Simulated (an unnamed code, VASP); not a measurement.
# SrTe: VASP beside the unnamed code

The input POSCAR:

```
SrTe
1.0
    0.0000000000      3.3596447114      3.3596447114
    3.3596447114      0.0000000000      3.3596447114
    3.3596447114      3.3596447114      0.0000000000
Sr Te
1 1
Direct
    0.0000000000      0.0000000000      0.0000000000
    0.5000000000      0.5000000000      0.5000000000
```

Contents of INCAR.step1:

```
PREC = Accurate
ENCUT = 400
EDIFF = 1E-5
ISMEAR = 0
SIGMA = 0.01
LREAL = F
LASPH = T
NELM = 120
ALGO = Normal
ISIF = 2
LWAVE = T
LCHARG = F
NBANDS = 15
GGA = PE
GGA_COMPAT = F
```

File INCAR.step2:

```
PREC = Accurate
ENCUT = 400
EDIFF = 1E-6
ISMEAR = 0
SIGMA = 0.01
LREAL = F
LASPH = T
NELM = 120
ALGO = Normal
ISIF = 2
LWAVE = F
LCHARG = F
GGA = PE
LHFCALC = T
AEXX = 0.25
PRECFOCK = Normal
NBANDS = 15
ISTART = 1
GGA_COMPAT = F
```

Contents of KPOINTS:

```
regular mesh
0
Gamma
  4 4 4
```

Input for the unnamed code:

```yaml
crystal:
  lattice:
    - [0.0, 3.3596447114, 3.3596447114]
    - [3.3596447114, 0.0, 3.3596447114]
    - [3.3596447114, 3.3596447114, 0.0]
  atoms:
    - { symbol: Sr, position: [0.0, 0.0, 0.0] }
    - { symbol: Te, position: [0.5, 0.5, 0.5] }
basis:
  ecutwfc: 420
kpoints:
  mp_grid: { grid: [4, 4, 4] }
  band_path:
    path:
      - [0.0, 0.0, 0.0]
      - [0.5, 0.0, 0.5]
      - [0.625, 0.25, 0.625]
      - [0.375, 0.375, 0.75]
      - [0.5, 0.5, 0.5]
      - [0.5, 0.25, 0.75]
    npoints: 1
hamiltonian:
  xc: pbe0
  pseudopotentials: { kind: paw, paw: { folder: soft_1 } }
scf:
  occupations: { method: fixed }
  n_extra_bands: 4
output:
  forces: true
  stress: true
  eigenvalues: true
```

Alike in both runs: task single point; functional PBE0; k mesh 4 × 4 × 4; no spin polarisation.

|  | VASP | unnamed code |
| --- | --- | --- |
| version | VASP 6.6.1 | unnamed code |
| potentials or method | VASP PAW PBE potentials, release 64 (Sr_sv, Te) | scalar-relativistic, plane waves, PAW |
| plane-wave cutoff (eV) | 400 | 420 |
| occupations | gaussian, width 0.01 eV | fixed |
| valence electrons in the cell | 16 | 26 |

|  | VASP | unnamed code | unnamed code less VASP |
| --- | --- | --- | --- |
| gap on the k mesh at the Fermi level (eV) | 3.20 | 3.17 | -0.033 |
| least direct gap on the mesh (eV) | 4.02 | 3.99 | -0.032 |
| pressure (GPa) | -0.4 | -0.3 | +0.12 |

VASP's potentials hold 16 valence electrons a cell and the unnamed code's 26, so a difference there can come from the potentials and not from the codes. The unnamed code's warnings: stress exchange threshold loose, stress scf threshold loose.

Neither program's run includes spin-orbit coupling.

How long it took:

- unnamed code: 15 s of wall time on 4 threads of an Intel Xeon Platinum 8488C (Sapphire Rapids), started by `dft run input.yaml --threads 4 --pin off --max-ram 12288MiB --backend cpu --events-out ev --progress --plain --runs-dir out`.

Each time is that of a single run on a host shared with other jobs, which can slow it. A time includes anything else that the run computed. The unnamed code was a development build. These times show the scale of the cost.
